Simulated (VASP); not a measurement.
Runs of VASP 6.6.1 on AlNi. The structure is that of space group Pm-3m (No. 221), or close to it. The cells are those of the table. 

```csv
level,cell,k mesh,cutoff (eV),smearing,dipole correction,grid for exact exchange (PRECFOCK),share of exact exchange,screening parameter,tolerance level,gap on the mesh (eV),pressure (GPa),moment (μB)
HSE06,"a = 2.822 Å, 2 atoms",6 × 6 × 6,520,fermi-dirac 0.05 eV,no,Normal,0.25,0.2079 1/Å,-,none,8.9,0.10
SCAN,"a = 2.881 Å, 2 atoms",13 × 13 × 13,310,tetrahedron,-,-,-,-,standard,none,-,0.00
PBE0,"a = 2.919 Å, 2 atoms",6 × 6 × 6,520,fermi-dirac 0.05 eV,no,Normal,0.25,-,-,none,-8.5,0.10
SCAN,"a = 2.881 Å, 2 atoms",28 × 28 × 28,540,tetrahedron,-,-,-,-,standard,none,-5.8,0.00
HSE06,"a = 2.842 Å, 2 atoms",6 × 6 × 6,520,fermi-dirac 0.05 eV,no,Normal,0.25,0.2079 1/Å,-,none,(a),0.10
```

Alike in all rows: task single point; potentials or basis VASP PAW PBE potentials, release 64 (Ni, Al); spin collinear, ferromagnetic start.

Problem. Fill in the values left out.

Solution. (a) 4.7.

Caveats: some runs use coarse meshes; the PAW data sets were made with another functional, which shifts forces and pressure a little; the moments typed at the start vanished in this run (at least some runs); tetrahedron occupations give inexact forces and stress in metals (at least some runs); the cell stands under tension (at least some runs); the cutoff is under 1.25 times the usual one of these potentials, so pressure, stress and relaxed cells hold a basis-set (Pulay) error (at least some runs).

A gap of «none» marks levels without a gap at the run's occupations.

Run times: 5 timed runs behind this (inputs of 2 atoms) needed 40 s to 1.8 h of wall time each (median 69 min), on 1 to 4 MPI ranks of various AMD EPYC and Intel Xeon processors. Of these: PBE0 single point, 76 min on one MPI rank; HSE06 single point (2 runs), 69 min to 1.8 h each on one MPI rank. Launch command of the longest: `mpirun -np 1 vasp_std > vasp.out`. The times give a sense of scale, and aren't a controlled comparison. The hosts were shared, so the times are rough.
